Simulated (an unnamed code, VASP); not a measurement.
Two plane-wave programs on SiO2

```xyz
12
Lattice="4.9539 -0.0015 -0.0007 -0.0015 4.9542 0.0002 -0.0010 0.0002 6.8900" Properties=species:S:1:pos:R:3 pbc="T T T"
Si    1.5023    1.5010    0.0000
Si    0.9729    3.9779    1.7228
Si    3.4498    3.4518    3.4446
Si    3.9781    0.9748    5.1665
O     1.1861    0.5475    1.2562
O     1.9242    3.6476    2.9771
O     3.7670    4.4047    4.7010
O     3.0261    1.3064    6.4199
O     3.6612    1.9277    3.9100
O     4.4012    3.7821    2.1904
O     1.2912    3.0246    0.4671
O     0.5492    1.1713    5.6364
```

Alike in both runs: task single point; functional LDA; k mesh 4 × 4 × 4; no spin polarisation.

```csv
,VASP,unnamed code
version,VASP 6.6.1,unnamed code
potentials or method,"VASP PAW LDA potentials, release 64 (Si, O)","scalar-relativistic, plane waves, PAW"
plane-wave cutoff (eV),600,420
occupations,"methfessel-paxton of order 1, width 0.05 eV","methfessel-paxton of order 1, width 0.005 eV"
valence electrons in the cell,64,64
```

The unnamed code gave:

| Property | Result |
| --- | --- |
| gap on the k mesh at the Fermi level (eV) | 5.54 |
| pressure (GPa) | 0.0 |
| rms of the force components (eV/Å) | 0.002 |

**Question.** Estimate VASP's values.

**Answer.** gap on the k mesh at the Fermi level (eV): 5.55; pressure (GPa): 0.3; rms of the force components (eV/Å): 0.015.

LDA's correlation is that of Perdew and Zunger in VASP and of Perdew and Wang (1992) in the unnamed code. Atom by atom the forces differ by 0.014 eV/Å (rms over components).

Time and hardware:

- unnamed code: 13 s of wall time on 2 threads of an Arm Neoverse V2, started by `dft run input.yaml --threads 2 --pin off --max-ram 5120MiB --backend cpu --events-out ev --progress --plain --runs-dir out`.

Each time is that of a single run on a shared host, so it is rough. A run may also have computed things that aren't shown. The unnamed code was a development build. These times show the scale of the cost.
